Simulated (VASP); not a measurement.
**Co: single point with PBE**

Crystal: Co.

```xyz
2
Lattice="2.5054 0.0000 0.0000 -1.2527 2.1697 0.0000 0.0000 0.0000 4.1302" Properties=species:S:1:pos:R:3 pbc="T T T"
Co    0.0000    1.4465    1.0325
Co    1.2527    0.7232    3.0976
```

This cell differs from its parent crystal: z stretched by +1 %, then relaxed in part.

| Quantity | Value |
| --- | --- |
| Program | VASP 6.6.1 |
| Task | single point |
| Functional | PBE |
| Potentials or basis | VASP PAW PBE potentials, release 64 (Co) |
| Cutoff | 520 eV |
| k mesh | 21 × 21 × 11 |
| Occupations | fermi-dirac, width 0.05 eV |
| Spin | collinear spin, ferromagnetic start |
| Starting moments | [2.0, 2.0] μB |
| Dipole correction | no |
| Further INCAR settings | ALGO = Normal; EDIFF = 1e-06; NBANDS = 20 |

```json
{
  "Pressure": "-7.0 GPa",
  "Net moment": "3.27 μB per cell",
  "Site moments": "Co +1.66 μB",
  "Valence electrons inside the program's atomic spheres": "Co 8.21"
}
```

Stress tensor (GPa, compression positive):
```
 -5.31   0.00   0.00
  0.00  -5.31   0.00
  0.00   0.00 -10.30
```

Levels at points of the mesh, in eV from the Fermi level:
Spin up:
```
           k point  band 9  band 10  band 11  band 12  band 13  band 14
(0.00, 0.00, 0.00)   -1.89    -0.91    -0.91    -0.26     5.77    21.93
```
Spin down:
| k point | band 5 | band 6 | band 7 | band 8 | band 9 | band 10 |
| --- | --- | --- | --- | --- | --- | --- |
| (0.00, 0.00, 0.00) | -0.89 | -0.57 | -0.57 | -0.34 | -0.07 | -0.07 |

It took 5.5 min on 1 thread of AMD EPYC (Zen 3), with other jobs on the host, peak memory 0.26 GiB.

Caveat: the cell differs from its parent crystal (z stretched by +1 %, then relaxed in part); the cell stands under tension.
